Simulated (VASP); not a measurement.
# Al in VASP: relaxation of the atoms with PBE

Aim: the relaxation of the atoms of Al with PBE.

All numbers are computed with VASP 6.6.1; they aren't measurements. Logs are shortened: lines on timing, memory, paths and dates and some standing lists are left out, and cuts for length are marked.

### Step 1. The cell of the first run

The cell holds a slab with vacuum, 13 atoms: a = 5.714 Å, b = 5.714 Å, c = 20.102 Å, α = 90.00°, β = 90.00°, γ = 120.00°.

### Step 2. Relaxation of the atoms, PBE

The input, INCAR:

```
PREC     = Accurate       # precision mode
ENCUT    = 450            # plane-wave cutoff, eV
EDIFF    = 1E-7           # SCF threshold, eV
ISMEAR   = 0              # smearing method
SIGMA    = 0.1            # smearing width, eV
LREAL    = F              # projectors in reciprocal space
LASPH    = T              # aspherical terms in the spheres
NELM     = 120            # most SCF steps
ALGO     = Normal         # electronic algorithm
ISIF     = 2              # what is computed and relaxed
LWAVE    = F              # write WAVECAR
LCHARG   = F              # write CHGCAR
LDIPOL   = T            
IDIPOL   = 3            
DIPOL    = 0.5 0.5 0.331
GGA      = PE             # functional
IBRION   = 2              # ionic algorithm
NSW      = 36             # ionic steps
EDIFFG   = -0.025         # ionic threshold
GGA_COMPAT= F            
NELMIN   = 4            
NELMDL   = -8
```

The input, KPOINTS:

```
regular mesh
0
Gamma
  6 6 1
```

The input, POSCAR:

```
Al
1.0
    5.7143028096      0.0000000000      0.0000000000
   -2.8571514048      4.9487313980      0.0000000000
    0.0000000000      0.0000000000     20.1016424764
Al
13
Selective dynamics
Direct
    0.3333333333      0.1666666667      0.1989887147  F F F
    0.3333333333      0.6666666667      0.1989887147  F F F
    0.8333333333      0.1666666667      0.1989887147  F F F
    0.8333333333      0.6666666667      0.1989887147  F F F
    0.1666666667      0.3333333333      0.3134533099  F F F
    0.1666666667      0.8333333333      0.3134533099  F F F
    0.6666666667      0.3333333333      0.3134533099  F F F
    0.6666666667      0.8333333333      0.3134533099  F F F
    0.0000000000      0.0000000000      0.4279074452  F F F
    0.0000000000      0.5000000000      0.4279074452  F F F
    0.5000000000      0.0000000000      0.4279074452  F F F
    0.5000000000      0.5000000000      0.4279074452  F F F
    0.0833333333      0.1666666667      0.5467747907  F F T
```

Potentials or basis: VASP PAW PBE potentials, release 64 (Al).

Started as:

```bash
$ cat potpaw_PBE.64/Al/POTCAR > POTCAR
$ mpirun -np 1 vasp_std > vasp.out
```

OUTCAR:

```text
PREC = Accurate
   ENCUT = 450
   EDIFF = 1E-7
   ISMEAR = 0
   LREAL = F
   LASPH = T
   NELM = 120
   ISIF = 2
   GGA = PE
   IBRION = 2
   NSW = 36
   EDIFFG = -0.025
   NELMIN = 4
   NELMDL = -8

 ion  position               nearest neighbor table
   1  0.333  0.167  0.199-   5 2.83   6 2.83   7 2.83   4 2.86   2 2.86   2 2.86   4 2.86   3 2.86
                             3 2.86
   2  0.333  0.667  0.199-   6 2.83   5 2.83   8 2.83   3 2.86   1 2.86   1 2.86   3 2.86   4 2.86
                             4 2.86
   3  0.833  0.167  0.199-   7 2.83   8 2.83   5 2.83   4 2.86   2 2.86   4 2.86   2 2.86   1 2.86
                             1 2.86
   4  0.833  0.667  0.199-   8 2.83   7 2.83   6 2.83   3 2.86   1 2.86   3 2.86   1 2.86   2 2.86
                             2 2.86
   5  0.167  0.333  0.313-   9 2.83  12 2.83  10 2.83   1 2.83   2 2.83   3 2.83   8 2.86   6 2.86
                             6 2.86   8 2.86   7 2.86   7 2.86
   6  0.167  0.833  0.313-  10 2.83  11 2.83   9 2.83   2 2.83   1 2.83   4 2.83   7 2.86   5 2.86
                             5 2.86   7 2.86   8 2.86   8 2.86
   7  0.667  0.333  0.313-  11 2.83  10 2.83  12 2.83   3 2.83   4 2.83   1 2.83   8 2.86   6 2.86
                             8 2.86   6 2.86   5 2.86   5 2.86
   8  0.667  0.833  0.313-  12 2.83   9 2.83  11 2.83   4 2.83   3 2.83   2 2.83   7 2.86   5 2.86
                             7 2.86   5 2.86   6 2.86   6 2.86
   9  0.000  0.000  0.428-  13 2.53   5 2.83   8 2.83   6 2.83  12 2.86  10 2.86  10 2.86  12 2.86
                            11 2.86  11 2.86
  10  0.000  0.500  0.428-   6 2.83   7 2.83   5 2.83   9 2.86  11 2.86   9 2.86  11 2.86  12 2.86
                            12 2.86  13 3.24
  11  0.500  0.000  0.428-   7 2.83   6 2.83   8 2.83  10 2.86  12 2.86  12 2.86  10 2.86   9 2.86
                             9 2.86
  12  0.500  0.500  0.428-   8 2.83   5 2.83   7 2.83   9 2.86  11 2.86  11 2.86   9 2.86  10 2.86
                            10 2.86  13 3.24
  13  0.083  0.167  0.547-   9 2.53  10 3.24  12 3.24

  LATTYP: Found a hexagonal cell.
 ALAT       =     5.7143028096
 C/A-ratio  =     3.5177769093

  Lattice vectors:

 A1 = (   5.7143028096,   0.0000000000,   0.0000000000)
 A2 = (  -2.8571514048,   4.9487313980,   0.0000000000)
 A3 = (   0.0000000000,   0.0000000000,  20.1016424764)

Analysis of symmetry for initial positions (statically):
=====================================================================
 Subroutine PRICEL returns:
 Original cell was already a primitive cell.

 Routine SETGRP: Setting up the symmetry group for a
 hexagonal supercell.

 Subroutine GETGRP returns: Found  2 space group operations
 (whereof  2 operations were pure point group operations)
 out of a pool of 24 trial point group operations.

The static configuration has the point symmetry C_1h.

Analysis of symmetry for dynamics (positions and initial velocities):
=====================================================================
 Subroutine PRICEL returns:
 Original cell was already a primitive cell.

 Routine SETGRP: Setting up the symmetry group for a
 hexagonal supercell.

 Subroutine GETGRP returns: Found  2 space group operations
 (whereof  2 operations were pure point group operations)
 out of a pool of 24 trial point group operations.

The dynamic configuration has the point symmetry C_1h.

Analysis of constrained symmetry for selective dynamics:
=====================================================================
 Subroutine PRICEL returns:
 Original cell was already a primitive cell.

 Routine SETGRP: Setting up the symmetry group for a
 hexagonal supercell.

 Subroutine GETGRP returns: Found  2 space group operations
 (whereof  2 operations were pure point group operations)
 out of a pool of 24 trial point group operations.

The constrained configuration has the point symmetry C_1h.

 Subroutine INISYM returns: Found  2 space group operations
 (whereof  2 operations are pure point group operations),
 and found     1 'primitive' translations

[... 66 lines left out ...]
 Subroutine IBZKPT returns following result:
 ===========================================

 Found     13 irreducible k-points:

 Following reciprocal coordinates:
            Coordinates               Weight
  0.000000  0.000000  0.000000      1.000000
  0.166667  0.000000  0.000000      4.000000
  0.000000  0.166667  0.000000      2.000000
  0.333333  0.000000  0.000000      4.000000
  0.000000  0.333333  0.000000      2.000000
  0.500000  0.000000  0.000000      2.000000
  0.000000  0.500000  0.000000      1.000000
  0.166667  0.166667  0.000000      4.000000
 -0.333333  0.166667  0.000000      2.000000
  0.333333  0.166667  0.000000      4.000000
 -0.166667  0.500000  0.000000      4.000000
  0.500000  0.333333  0.000000      4.000000
  0.333333  0.333333  0.000000      2.000000
   k-points           NKPTS =     13   k-points in BZ     NKDIM =     13   number of bands    NBANDS=     26
   number of dos      NEDOS =    301   number of ions     NIONS =     13
   total plane-waves  NPLWV = 224000
   dimension x,y,z NGX =    40 NGY =   40 NGZ =  140
   dimension x,y,z NGXF=    80 NGYF=   80 NGZF=  280
   ions per type =              13
   NGX,Y,Z   is equivalent  to a cutoff of  11.64, 11.64, 11.58 a.u.
   NGXF,Y,Z  is equivalent  to a cutoff of  23.27, 23.27, 23.16 a.u.
 SYSTEM =  unknown system
   PREC   = accura    normal or accurate (medium, high low for compatibility)
   ISTART =      0    job   : 0-new  1-cont  2-samecut
   ICHARG =      2    charge: 1-file 2-atom 10-const
   ISPIN  =      1    spin polarized calculation?
   LNONCOLLINEAR =      F non collinear calculations
   LSORBIT =      F    spin-orbit coupling
   LASPH  =      T    aspherical Exc in radial PAW
   ENCUT  =  450.0 eV  33.07 Ry    5.75 a.u.   9.88  9.88 34.77*2*pi/ulx,y,z
   NELM   =    120;   NELMIN=  4; NELMDL= -8     # of ELM steps
   EDIFF  = 0.1E-06   stopping-criterion for ELM
   LREAL  =      F    real-space projection
   EDIFFG = -.3E-01   stopping-criterion for IOM
   NSW    =     36    number of steps for IOM
   IBRION =      2    ionic relax: 0-MD 1-quasi-New 2-CG
   NFREE  =      1    steps in history (QN), initial steepest desc. (CG)
   ISIF   =      2    stress and relaxation
   ISYM   =      2    0-nonsym 1-usesym 2-fastsym
   POTIM  = 0.5000    time-step for ionic-motion
   TEBEG  =    0.0;   TEEND  =   0.0 temperature during run
   PSTRESS=    0.0 pullay stress
   NELECT =      39.0000    total number of electrons
   NUPDOWN=      -1.0000    fix difference up-down
   EMIN   =  10.00;   EMAX   =-10.00  energy-range for DOS
   EFERMI =   0.00;   METHOD = LEGACY
   ISMEAR =     0;   SIGMA  =   0.10  broadening in eV -4-tet -1-fermi 0-gaus
   EFERMI_NEDOS =   21; number of points for ismear=-14 and -15
   IALGO  =     38    algorithm
   IMIX   =      4    mixing-type and parameters
     AMIX     =   0.40;   BMIX     =  1.00
     AMIX_MAG =   1.60;   BMIX_MAG =  1.00
  volume/ion in A,a.u.               =      43.73       295.08
  Fermi-wavevector in a.u.,A,eV,Ry     =   0.670193  1.266482  6.111182  0.449159
  Thomas-Fermi vector in A             =   1.745637
   LORBIT       =      0    0 simple, 1 ext, 2 COOP (PROOUT), +10 PAW based schemes
   GGA     = PE    functional components
   LHFCALC =     F    Hartree Fock is set to
   AEXX    =    0.0000 exact exchange contribution
   IVDW    =     0    specifies the selected vdW correction
   LEPSILON=     F    determine dielectric tensor
   LRPA    =     F    only Hartree local field effects (RPA)
 conjugate gradient relaxation of ions
 non-spin polarized calculation
 Gauss-broadening in eV      SIGMA  =   0.10
  energy-cutoff  :      450.00
  volume of cell :      568.45
 maximum number of plane-waves:     12344
   NGX = 19   NGY = 19   NGZ = 69

 dipolmoment           0.000000      0.000000     -0.012596 electrons x Angstroem

 number of electron      39.0000000 magnetization

 dipolmoment           0.000000      0.000000      0.019135 electrons x Angstroem

 Free energy of the ion-electron system (eV)
  ---------------------------------------------------
  ext. energy  EPLUGINS =         0.00000000
  ---------------------------------------------------
  free energy    TOTEN  =       -44.74649886 eV

  energy without entropy =      -44.72992599  energy(sigma->0) =      -44.73821243

 E-fermi :   0.5431     XC(G=0):  -4.9410

 val. band max:        0.5377885512   @ k =   0.1667   0.1667   0.0000
 cond. band min:       0.5731756591   @ k =  -0.3333   0.1667   0.0000
 fundamental gap:      0.0353871078
 Fermi energy:         0.5431470424

 k-point     1 :       0.0000    0.0000    0.0000
  band No.  band energies     occupation
      1     -10.0128      2.00000
      2      -8.3708      2.00000
      3      -5.9566      2.00000
      4      -4.2383      2.00000
      5      -4.1331      2.00000
      6      -4.1282      2.00000
[... 366 lines left out ...]
     25       2.6184      0.00000
     26       3.2556      0.00000

------------------------ aborting loop because EDIFF is reached ----------------------------------------

 vacuum level on the upper side and lower side of the slab       (xc-potential included)        -0.196        -0.241

  FORCE on cell =-STRESS in cart. coord.  units (eV):
  Direction    XX          YY          ZZ          XY          YZ          ZX
  --------------------------------------------------------------------------------------
  -------------------------------------------------------------------------------------
  Total       -2.8813331     -2.8470437      0.6843204      0.0000000      1.4999032      0.0000000
  in kB       -8.1211098     -8.0244641      1.9287741      0.0000000      4.2275149      0.0000000
  external PRESSURE =      -4.7389332 kB  Pullay stress =       0.0000000 kB

 VOLUME and BASIS-vectors are now :
 -----------------------------------------------------------------------------
  energy-cutoff  :      450.00
  volume of cell :      568.45
      direct lattice vectors                 reciprocal lattice vectors
     5.714302810  0.000000000  0.000000000     0.174999476  0.101035995  0.000000000
    -2.857151405  4.948731398  0.000000000     0.000000000  0.202071990  0.000000000
     0.000000000  0.000000000 20.101642476     0.000000000  0.000000000  0.049747179

 POSITION                                       TOTAL-FORCE (eV/Angst)
 -----------------------------------------------------------------------------------
      1.42858      0.82479      4.00000        -0.041966      0.004362     -0.069352
     -0.00000      3.29915      4.00000         0.000000     -0.020568     -0.022035
      4.28573      0.82479      4.00000         0.041966      0.004362     -0.069352
      2.85715      3.29915      4.00000         0.000000      0.006645     -0.085808
      0.00000      1.64958      6.30093        -0.000000     -0.030678     -0.023001
     -1.42858      4.12394      6.30093        -0.004634      0.017593      0.065446
      2.85715      1.64958      6.30093        -0.000000     -0.063011      0.073474
      1.42858      4.12394      6.30093         0.004634      0.017593      0.065446
      0.00000      0.00000      8.60164         0.000000     -0.431188     -0.766646
     -1.42858      2.47437      8.60164         0.051935     -0.058022      0.315617
      2.85715      0.00000      8.60164         0.000000      0.049374      0.207165
      1.42858      2.47437      8.60164        -0.051935     -0.058022      0.315617
     -0.00000      0.82479     10.99107        -0.000000      0.561560     -0.006570
 -----------------------------------------------------------------------------------
    total drift:                                0.000000      0.000017      0.000108

  FREE ENERGIE OF THE ION-ELECTRON SYSTEM (eV)
  ---------------------------------------------------
  free  energy   TOTEN  =       -44.7464988616 eV

  energy  without entropy=      -44.7299259923  energy(sigma->0) =      -44.73821243

 reached required accuracy - stopping structural energy minimisation

 vacuum level on the upper side and lower side of the slab         4.411         4.371
```

Wall time 7 min (1 thread of Oxide Virtual Turin-like, shared host); peak memory 0.49 GiB.

What came out:

| Property | Result |
| --- | --- |
| Free energy | -44.7465 eV |
| Band gap on the k mesh | zero (an odd number of electrons rules out a gap without spin polarisation) |

Final structure:
```
CELL_PARAMETERS angstrom
5.71430 0.00000 0.00000
-2.85715 4.94873 0.00000
0.00000 0.00000 20.10164
ATOMIC_POSITIONS crystal
Al 0.33333 0.16667 0.19899
Al 0.33333 0.66667 0.19899
Al 0.83333 0.16667 0.19899
Al 0.83333 0.66667 0.19899
Al 0.16667 0.33333 0.31345
Al 0.16667 0.83333 0.31345
Al 0.66667 0.33333 0.31345
Al 0.66667 0.83333 0.31345
Al 0.00000 0.00000 0.42791
Al 0.00000 0.50000 0.42791
Al 0.50000 0.00000 0.42791
Al 0.50000 0.50000 0.42791
Al 0.08333 0.16667 0.54677
```

Caveat: the relaxation stopped at its first step, so nothing moved.

The gap in the log of VASP goes by the Fermi energy; the results here count the filled bands.